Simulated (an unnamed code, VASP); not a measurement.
Co in VASP and in the unnamed code

```xyz
2
Lattice="2.7205 0.0000 0.0000 -1.3603 2.3560 0.0000 0.0000 0.0000 4.0910" Properties=species:S:1:pos:R:3 pbc="T T T"
Co    0.0000    1.5707    1.0228
Co    1.3603    0.7853    3.0682
```

Change from the starting cell: strain +0.080 along x and y, +0.000 along z, atoms carried along.

Alike in both runs: task single point; functional PBEsol; k mesh 24 × 24 × 12; occupations gaussian, width 0.15 eV; collinear spin.

|  | VASP | unnamed code |
| --- | --- | --- |
| version | VASP 6.6.1 | unnamed code |
| potentials or method | VASP PAW PBE potentials, release 64 (Co) | scalar-relativistic, plane waves, PAW |
| plane-wave cutoff (eV) | 520 | 420 |
| valence electrons in the cell | 18 | 34 |

|  | VASP | unnamed code | unnamed code less VASP |
| --- | --- | --- | --- |
| gap on the k mesh at the Fermi level (eV) | none | none | - |
| pressure (GPa) | -31.7 | -31.8 | -0.10 |
| traceless stress, the component that is largest in VASP (GPa) | 6.06 | 6.35 | +0.293 |
| net moment per atom (μB) | 1.73 | 1.74 | +0.011 |
| size of the moment on the site where the two differ most (μB) | 1.78 | 1.83 | +0.052 |

VASP's potentials were made for PBE, not for PBEsol. Site moments also hang on the region over which each program counts them. A gap of «none» marks a metal or a gap that the smearing closes. Both programs put the cell under strong tension, so it lies far from rest at this level. VASP's potentials hold 18 valence electrons a cell and the unnamed code's 34, so a difference there can come from the potentials and not from the codes.

Noted on VASP's run: the cell as given lies far from equilibrium.

Cost of the runs:

- unnamed code: 48 s of wall time on 1 thread of an Intel Xeon Platinum 8259CL (Skylake/Cascade Lake), started by `dft run input.yaml --threads 1 --pin off --max-ram 2560MiB --backend cpu --events-out ev --progress --plain --runs-dir out`.

Each run was timed once on a shared host, so it is rough. A time includes anything else that the run computed. The unnamed code was a development build. These times show the scale of the cost.
